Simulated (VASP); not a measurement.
Ca4YB4: single point with PBE

Ca4YB4:

```
CELL_PARAMETERS angstrom
5.58826 0.00000 0.00000
-2.79413 4.83958 0.00000
0.00000 0.00000 7.63888
ATOMIC_POSITIONS crystal
Ca 0.33333 0.66667 0.77007
Ca 0.66667 0.33333 0.22993
Ca 0.33333 0.66667 0.22988
Ca 0.66667 0.33333 0.77012
Y 0.00000 0.00000 0.00000
B 0.50000 0.00000 0.50000
B 0.00000 0.50000 0.50000
B 0.50000 0.50000 0.50000
B 0.00000 0.00000 0.50000
```

The cell was generated, and may not be a known phase.

```
Program             : VASP 6.6.1
Task                : single point
Functional          : PBE
Potentials or basis : VASP PAW PBE potentials, release 64 (Ca_sv, Y_sv, B)
Cutoff              : 520 eV
k mesh              : 6 × 6 × 4
Occupations         : gaussian, width 0.1 eV
Spin                : no spin polarisation
```

The pressure is 0.3 GPa and the largest force is 0.023 eV/Å. The band gap on the k mesh is zero (an odd number of electrons rules out a gap without spin polarisation).

Forces on the atoms (eV/Å):
```
Ca   0.000  0.000  0.023
Ca   0.000  0.000 -0.023
Ca   0.000  0.000 -0.022
Ca   0.000  0.000  0.022
Y    0.000  0.000  0.000
B    0.000  0.000  0.000
B    0.000  0.000  0.000
B    0.000  0.000  0.000
B    0.000  0.000  0.000
```

Stress tensor (GPa, compression positive):
```
0.34 0.00 0.00
0.00 0.34 0.00
0.00 0.00 0.21
```

Levels at points of the mesh, in eV from the Fermi level:
| k point | band 30 | band 31 | band 32 | band 33 | band 34 | band 35 |
| --- | --- | --- | --- | --- | --- | --- |
| (0.00, 0.00, 0.00) | -0.14 | -0.14 | 0.09 | 0.09 | 0.43 | 0.43 |
| (0.50, 0.00, 0.00) | -0.17 | 0.00 | 0.07 | 0.27 | 0.69 | 0.73 |
| (0.00, 0.00, 0.50) | -0.26 | -0.26 | 0.14 | 0.18 | 0.18 | 0.74 |
| (0.50, 0.00, 0.50) | -0.28 | -0.12 | -0.05 | 0.19 | 0.87 | 1.13 |

It took 16 min on 1 thread of AMD EPYC 9R45 96-Core Processor (Zen 5), on a shared host, peak memory 0.42 GiB.

Caveat: an odd number of electrons without spin polarisation forces a metal; a magnetic or distorted state may lie lower.
